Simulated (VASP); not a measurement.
Input of a VASP 6.6.1 run:

POSCAR

```
SiS2
1.0
    1.6410605767      0.9474667657      5.9318987706
   -1.6410605767      0.9474667657      5.9318987706
    0.0000000000     -1.8949335314      5.9318987706
Si S
1 2
Direct
    0.0000000000      0.0000000000      0.0000000000
    0.2596321465      0.2596321465      0.2596321465
    0.7403678535      0.7403678535      0.7403678535
```

INCAR.step1

```
SYSTEM = SiS2
  ALGO = Normal
  EDIFF = 1E-8
  ENCUT = 500
  GGA = PE
  ISMEAR = 0
  LASPH = .TRUE.
  LCHARG = .FALSE.
  LREAL = .FALSE.
  LWAVE = .TRUE.
  NELM = 100
  PREC = Accurate
  SIGMA = 0.01
```

INCAR.step2

```
SYSTEM = SiS2
  ALGO = Exact
  EDIFF = 1E-8
  ENCUT = 500
  GGA = PE
  ISMEAR = 0
  ISTART = 1
  LASPH = .TRUE.
  LCHARG = .FALSE.
  LOPTICS = .TRUE.
  LREAL = .FALSE.
  LWAVE = .TRUE.
  NBANDS = 97
  NELM = 1
  PREC = Accurate
  SIGMA = 0.01
```

The input INCAR.step3:

```
SYSTEM = SiS2
  ALGO = EVGW0
  EDIFF = 1E-8
  ENCUT = 500
  ENCUTGW = 80.0
  GGA = PE
  ISMEAR = 0
  ISTART = 1
  LASPH = .TRUE.
  LCHARG = .FALSE.
  LREAL = .FALSE.
  LWAVE = .FALSE.
  NBANDS = 97
  NBANDSGW = 16
  NELMGW = 1
  NOMEGA = 48
  PREC = Accurate
  PRECFOCK = Fast
  SIGMA = 0.01
```

File KPOINTS:

```
k-points
0
G
  4 4 4
  0 0 0
```

Potentials or basis: VASP PAW PBE potentials, release 64 (Si_GW, S_GW).

Launch:

```sh
$ cat potpaw_PBE.64/Si_GW/POTCAR potpaw_PBE.64/S_GW/POTCAR > POTCAR
$ cp INCAR.step1 INCAR
$ mpirun -np 1 vasp_std > vasp.out
$ cp INCAR.step2 INCAR
$ mpirun -np 1 vasp_std > vasp.out
$ cp INCAR.step3 INCAR
$ mpirun -np 1 vasp_std > vasp.out
```

Task: Estimate the quasiparticle gap.

Result: 2.26 eV.

Task: What does it give for the least direct quasiparticle gap?

Result: 2.72 eV.

Task: Estimate the least direct gap of the starting levels on the mesh.

Result: 1.76 eV.

Caveat: the k points lie up to 0.56 Å⁻¹ apart; bands, screening cutoff and mesh are small and nothing is extrapolated, so the quasiparticle values aren't converged.

Cost: the VASP run behind this (3 atoms in its input) took 31 min on one MPI rank of Intel Xeon 8259CL. The host was shared with other jobs.
